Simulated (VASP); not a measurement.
# InGa3As2 (P4/mmm) in VASP: relaxation of cell and atoms with PBE

Aim: the relaxation of cell and atoms of InGa3As2 with PBE.

All numbers are computed with VASP 6.6.1; they aren't measurements. Logs are shortened: lines on timing, memory, paths and dates and some standing lists are left out, and cuts for length are marked.

**1. The cell of the first run**

Symmetry: P4/mmm, No. 123, tetragonal system. Conventional cell: a = 3.294 Å, b = 3.294 Å, c = 11.553 Å, α = 90.00°, β = 90.00°, γ = 90.00°. In (site symmetry 4/mmm) has 8 Ga at 3.23 Å and 4 In at 3.29 Å and 2 As at 3.80 Å within 4.2 Å. Ga (site symmetry 4mm) has 4 As at 2.81 Å and 4 In at 3.23 Å and 5 Ga at 3.29 to 3.55 Å within 3.7 Å. Within 4.0 Å of Ga (site symmetry 4/mmm) lie 8 As at 3.06 Å and 6 Ga at 3.29 to 3.55 Å. As (site symmetry 4mm) has 8 Ga at 2.81 to 3.06 Å and 4 As at 3.29 Å and 1 In at 3.80 Å within 3.8 Å.

The cell was generated, and may not be a known phase.

**2. Relaxation of cell and atoms, PBE**

The input, INCAR:

```
  PREC = Accurate
  ENCUT = 600
  EDIFF = 1E-6
  ISMEAR = 0
  SIGMA = 0.1
  LREAL = False
  LASPH = True
  NELM = 60
  ALGO = Fast
  ISIF = 3
  LWAVE = False
  LCHARG = False
  GGA = PE
  IBRION = 2
  NSW = 100
  EDIFFG = -0.01
```

The input, KPOINTS:

```
regular mesh
0
Gamma
  12 12 4
```

The input, POSCAR:

```
InGa3As2
1.0
    3.2944793102      0.0000000000      0.0000000000
    0.0000000000      3.2944793102      0.0000000000
    0.0000000000      0.0000000000     11.5530571506
In Ga As
1 3 2
Direct
    0.0000000000      0.0000000000      0.0000000000
    0.5000000000      0.5000000000      0.1930966819
    0.5000000000      0.5000000000      0.5000000000
    0.5000000000      0.5000000000      0.8069033181
    0.0000000000      0.0000000000      0.3286023242
    0.0000000000      0.0000000000      0.6713976758
```

Potentials or basis: VASP PAW PBE potentials, release 64 (In_d, Ga_d, As).

The run is started by

```bash
cat potpaw_PBE.64/In_d/POTCAR potpaw_PBE.64/Ga_d/POTCAR potpaw_PBE.64/As/POTCAR > POTCAR
mpirun -np 1 vasp_std > vasp.out
```

OUTCAR:

```text
PREC = Accurate
   ENCUT = 600
   EDIFF = 1E-6
   ISMEAR = 0
   LREAL = False
   LASPH = True
   NELM = 60
   ISIF = 3
   GGA = PE
   IBRION = 2
   NSW = 100
   EDIFFG = -0.01

 ion  position               nearest neighbor table
   1  0.000  0.000  0.000-   2 3.23   4 3.23   2 3.23   4 3.23   2 3.23   4 3.23   2 3.23   4 3.23

   2  0.500  0.500  0.193-   5 2.81   5 2.81   5 2.81   5 2.81   1 3.23   1 3.23   1 3.23   1 3.23

   3  0.500  0.500  0.500-
   4  0.500  0.500  0.807-   6 2.81   6 2.81   6 2.81   6 2.81   1 3.23   1 3.23   1 3.23   1 3.23

   5  0.000  0.000  0.329-   2 2.81   2 2.81   2 2.81   2 2.81
   6  0.000  0.000  0.671-   4 2.81   4 2.81   4 2.81   4 2.81

  LATTYP: Found a simple tetragonal cell.
 ALAT       =     3.2944793102
 C/A-ratio  =     3.5067930507

  Lattice vectors:

 A1 = (   3.2944793102,   0.0000000000,   0.0000000000)
 A2 = (   0.0000000000,   3.2944793102,   0.0000000000)
 A3 = (   0.0000000000,   0.0000000000,  11.5530571506)

Analysis of symmetry for initial positions (statically):
=====================================================================
 Subroutine PRICEL returns:
 Original cell was already a primitive cell.

 Routine SETGRP: Setting up the symmetry group for a
 simple tetragonal supercell.

 Subroutine GETGRP returns: Found 16 space group operations
 (whereof 16 operations were pure point group operations)
 out of a pool of 16 trial point group operations.

The static configuration has the point symmetry D_4h.

Analysis of symmetry for dynamics (positions and initial velocities):
=====================================================================
 Subroutine PRICEL returns:
 Original cell was already a primitive cell.

 Routine SETGRP: Setting up the symmetry group for a
 simple tetragonal supercell.

 Subroutine GETGRP returns: Found 16 space group operations
 (whereof 16 operations were pure point group operations)
 out of a pool of 16 trial point group operations.

The dynamic configuration has the point symmetry D_4h.

 Subroutine INISYM returns: Found 16 space group operations
 (whereof 16 operations are pure point group operations),
 and found     1 'primitive' translations

----------------------------------------------------------------------------------------

                                     Primitive cell

  volume of cell :     125.3922

  direct lattice vectors                    reciprocal lattice vectors
     3.294479310  0.000000000  0.000000000     0.303538103  0.000000000  0.000000000
     0.000000000  3.294479310  0.000000000     0.000000000  0.303538103  0.000000000
     0.000000000  0.000000000 11.553057151     0.000000000  0.000000000  0.086557176

  length of vectors
     3.294479310  3.294479310 11.553057151     0.303538103  0.303538103  0.086557176

  position of ions in fractional coordinates (direct lattice)
     0.000000000  0.000000000  0.000000000
     0.500000000  0.500000000  0.193096682
     0.500000000  0.500000000  0.500000000
     0.500000000  0.500000000  0.806903318
     0.000000000  0.000000000  0.328602324
     0.000000000  0.000000000  0.671397676

  ion indices of the primitive-cell ions
   primitive index   ion index
                 1           1
                 2           2
                 3           3
                 4           4
                 5           5
                 6           6

----------------------------------------------------------------------------------------

 KPOINTS: regular mesh

Automatic generation of k-mesh.
 Grid dimensions read from file:
 generate k-points for:   12   12    4

 Generating k-lattice:

  Cartesian coordinates                     Fractional coordinates (reciprocal lattice)
     0.025294842  0.000000000  0.000000000     0.083333333  0.000000000  0.000000000
     0.000000000  0.025294842  0.000000000     0.000000000  0.083333333  0.000000000
     0.000000000  0.000000000  0.021639294     0.000000000  0.000000000  0.250000000

  Length of vectors
     0.025294842  0.025294842  0.021639294

  Shift w.r.t. Gamma in fractional coordinates (k-lattice)
     0.000000000  0.000000000  0.000000000

 Subroutine IBZKPT returns following result:
 ===========================================

 Found     84 irreducible k-points:

 Following reciprocal coordinates:
            Coordinates               Weight
  0.000000  0.000000  0.000000      1.000000
  0.083333  0.000000  0.000000      4.000000
  0.166667  0.000000  0.000000      4.000000
  0.250000  0.000000  0.000000      4.000000
  0.333333  0.000000  0.000000      4.000000
  0.416667  0.000000  0.000000      4.000000
[... 16 lines left out ...]
  0.333333  0.333333  0.000000      4.000000
  0.416667  0.333333  0.000000      8.000000
 [... further k-points ...]
   k-points           NKPTS =     84   k-points in BZ     NKDIM =     84   number of bands    NBANDS=     37
   number of dos      NEDOS =    301   number of ions     NIONS =      6
   total plane-waves  NPLWV =  75264
   dimension x,y,z NGX =    28 NGY =   28 NGZ =   96
   dimension x,y,z NGXF=    56 NGYF=   56 NGZF=  192
   ions per type =               1   3   2
   NGX,Y,Z   is equivalent  to a cutoff of  14.13, 14.13, 13.81 a.u.
   NGXF,Y,Z  is equivalent  to a cutoff of  28.26, 28.26, 27.63 a.u.
 SYSTEM =  unknown system
   PREC   = accura    normal or accurate (medium, high low for compatibility)
   ISTART =      0    job   : 0-new  1-cont  2-samecut
   ICHARG =      2    charge: 1-file 2-atom 10-const
   ISPIN  =      1    spin polarized calculation?
   LNONCOLLINEAR =      F non collinear calculations
   LSORBIT =      F    spin-orbit coupling
   LASPH  =      T    aspherical Exc in radial PAW
   ENCUT  =  600.0 eV  44.10 Ry    6.64 a.u.   6.58  6.58 23.07*2*pi/ulx,y,z
   NELM   =     60;   NELMIN=  2; NELMDL= -5     # of ELM steps
   EDIFF  = 0.1E-05   stopping-criterion for ELM
   LREAL  =      F    real-space projection
   EDIFFG = -.1E-01   stopping-criterion for IOM
   NSW    =    100    number of steps for IOM
   IBRION =      2    ionic relax: 0-MD 1-quasi-New 2-CG
   NFREE  =      1    steps in history (QN), initial steepest desc. (CG)
   ISIF   =      3    stress and relaxation
   ISYM   =      2    0-nonsym 1-usesym 2-fastsym
   POTIM  = 0.5000    time-step for ionic-motion
   TEBEG  =    0.0;   TEEND  =   0.0 temperature during run
   PSTRESS=    0.0 pullay stress
   NELECT =      62.0000    total number of electrons
   NUPDOWN=      -1.0000    fix difference up-down
   EMIN   =  10.00;   EMAX   =-10.00  energy-range for DOS
   EFERMI =   0.00;   METHOD = LEGACY
   ISMEAR =     0;   SIGMA  =   0.10  broadening in eV -4-tet -1-fermi 0-gaus
   EFERMI_NEDOS =   21; number of points for ismear=-14 and -15
   IALGO  =     68    algorithm
   IMIX   =      4    mixing-type and parameters
     AMIX     =   0.40;   BMIX     =  1.00
     AMIX_MAG =   1.60;   BMIX_MAG =  1.00
  volume/ion in A,a.u.               =      20.90       141.03
  Fermi-wavevector in a.u.,A,eV,Ry     =   1.294539  2.446325 22.801078  1.675832
  Thomas-Fermi vector in A             =   2.426116
   LORBIT       =      0    0 simple, 1 ext, 2 COOP (PROOUT), +10 PAW based schemes
   GGA     = PE    functional components
   LHFCALC =     F    Hartree Fock is set to
   AEXX    =    0.0000 exact exchange contribution
   IVDW    =     0    specifies the selected vdW correction
   LEPSILON=     F    determine dielectric tensor
   LRPA    =     F    only Hartree local field effects (RPA)
 conjugate gradient relaxation of ions
 non-spin polarized calculation
 RMM-DIIS sequential band-by-band and
 Gauss-broadening in eV      SIGMA  =   0.10
  energy-cutoff  :      600.00
  volume of cell :      125.39
 maximum number of plane-waves:      4226
 NGX is ok and might be reduce to    28

--------------------------------------- Ionic step        1  -------------------------------------------

 number of electron      62.0000006 magnetization

 Free energy of the ion-electron system (eV)
  ---------------------------------------------------
  ext. energy  EPLUGINS =         0.00000000
  ---------------------------------------------------
  free energy    TOTEN  =       -19.97923827 eV

  energy without entropy =      -19.96502095  energy(sigma->0) =      -19.97212961

------------------------ aborting loop because EDIFF is reached ----------------------------------------

  FORCE on cell =-STRESS in cart. coord.  units (eV):
  Direction    XX          YY          ZZ          XY          YZ          ZX
  --------------------------------------------------------------------------------------
  -------------------------------------------------------------------------------------
  Total        0.4520102      0.4520102     -0.1643146      0.0000000      0.0000000      0.0000000
  in kB        5.7754828      5.7754828     -2.0995023      0.0000000      0.0000000      0.0000000
  external PRESSURE =       3.1504877 kB  Pullay stress =       0.0000000 kB
[... 101 lines left out ...]
  FREE ENERGIE OF THE ION-ELECTRON SYSTEM (eV)
  ---------------------------------------------------
  free  energy   TOTEN  =       -19.9826585205 eV

  energy  without entropy=      -19.9676416066  energy(sigma->0) =      -19.97515006

[... ionic steps 4 to 19 ...]

--------------------------------------- Ionic step       20  -------------------------------------------

 number of electron      62.0000018 magnetization

------------------------ aborting loop because EDIFF is reached ----------------------------------------
[... 75 lines left out ...]
--------------------------------------- Ionic step       22  -------------------------------------------

 number of electron      62.0000019 magnetization

 Free energy of the ion-electron system (eV)
  ---------------------------------------------------
  ext. energy  EPLUGINS =         0.00000000
  ---------------------------------------------------
  free energy    TOTEN  =       -19.98658930 eV

  energy without entropy =      -19.97288076  energy(sigma->0) =      -19.97973503

 E-fermi :   5.7685     XC(G=0): -10.5835

 val. band max:        5.7572131119   @ k =   0.1667   0.0833   0.0000
 cond. band min:       5.7786126408   @ k =   0.3333   0.0833   0.0000
 fundamental gap:      0.0213995289
 Fermi energy:         5.7685467586

 k-point     1 :       0.0000    0.0000    0.0000
  band No.  band energies     occupation
      1      -9.0600      2.00000
      2      -9.0370      2.00000
      3      -9.0205      2.00000
      4      -9.0107      2.00000
      5      -8.9801      2.00000
      6      -8.9730      2.00000
[... 949 lines left out ...]
     36       7.8810      0.00000
     37       7.9892      0.00000

 [... further k-points ...]

------------------------ aborting loop because EDIFF is reached ----------------------------------------

  FORCE on cell =-STRESS in cart. coord.  units (eV):
  Direction    XX          YY          ZZ          XY          YZ          ZX
  --------------------------------------------------------------------------------------
  -------------------------------------------------------------------------------------
  Total       -0.0075167     -0.0075167      0.0532587      0.0000000     -0.0000000     -0.0000000
  in kB       -0.0960702     -0.0960702      0.6806932      0.0000000     -0.0000000     -0.0000000
  external PRESSURE =       0.1628509 kB  Pullay stress =       0.0000000 kB
[... 21 lines left out ...]
  FREE ENERGIE OF THE ION-ELECTRON SYSTEM (eV)
  ---------------------------------------------------
  free  energy   TOTEN  =       -19.9865893032 eV

  energy  without entropy=      -19.9728807582  energy(sigma->0) =      -19.97973503

 reached required accuracy - stopping structural energy minimisation
```

Run time: 60 min. Hardware: 1 thread of Intel Xeon 6975P-C (Granite Rapids), shared host; peak memory 0.6 GiB.

Results:

| Quantity | Value |
| --- | --- |
| Free energy | -19.9866 eV |
| Relaxed volume | 20.89 Å³/atom |
| Relaxed cell | a = 3.330 Å, b = 3.330 Å, c = 11.305 Å, α = 90.00°, β = 90.00°, γ = 90.00° |
| Space group after relaxing (to 0.1 Å) | P4/mmm (No. 123) |
| Energy gained by relaxing | 1.2 meV/atom |
| Ionic steps | 22 |
| Pressure after relaxing | 0.0 GPa |
| Largest force after relaxing | 0.004 eV/Å |
| Band gap on the k mesh | zero (bands 31 and 32 overlap by 3.17 eV) |

Forces on the atoms (eV/Å):
```
In   0.000  0.000  0.000
Ga   0.000  0.000 -0.004
Ga   0.000  0.000  0.000
Ga   0.000  0.000  0.004
As   0.000  0.000  0.001
As   0.000  0.000 -0.001
```

Stress tensor (GPa, compression positive):
```
-0.01  0.00  0.00
 0.00 -0.01  0.00
 0.00  0.00  0.07
```

Step by step:
```
step  energy change (eV)  largest force (eV/Å)  pressure (GPa)  volume (Å³)
   1              0.0000                0.0752            0.32       125.39
   2             -0.0030                0.0460           -0.12       126.14
   3             -0.0034                0.0364           -0.21       126.40
   4             -0.0032                0.0186           -0.47       126.93
   5             -0.0035                0.0314           -0.20       126.54
   6             -0.0034                0.0249           -0.35       126.73
   7             -0.0035                0.0287           -0.30       126.62
   8             -0.0052                0.0213           -0.19       126.19
   9             -0.0065                0.0133           -0.08       125.63
  10             -0.0060                0.0416            0.30       124.52
  11             -0.0068                0.0148           -0.01       125.27
  12             -0.0068                0.0274            0.10       125.07
  13             -0.0069                0.0162            0.06       125.17
  14             -0.0070                0.0231           -0.03       125.31
  15             -0.0070                0.0235           -0.02       125.32
  16             -0.0070                0.0230           -0.04       125.33
  17             -0.0071                0.0175           -0.11       125.27
  18             -0.0072                0.0124            0.03       125.09
  19             -0.0072                0.0239            0.03       125.16
  20             -0.0073                0.0067            0.04       125.24
  21             -0.0073                0.0040            0.07       125.28
  22             -0.0074                0.0040            0.02       125.36
```

Final structure:
```
In Ga As
1.0
     3.33001    0.00000    0.00000
     0.00000    3.33001    0.00000
     0.00000    0.00000   11.30467
In Ga As
1 3 2
Direct
  0.00000 0.00000 0.00000
  0.50000 0.50000 0.19334
  0.50000 0.50000 0.50000
  0.50000 0.50000 0.80666
  0.00000 0.00000 0.33066
  0.00000 0.00000 0.66934
```

Caveat: spin-orbit coupling is left out, which moves the levels of the heavy elements.

The gap in the log of VASP goes by the Fermi energy; the results here count the filled bands.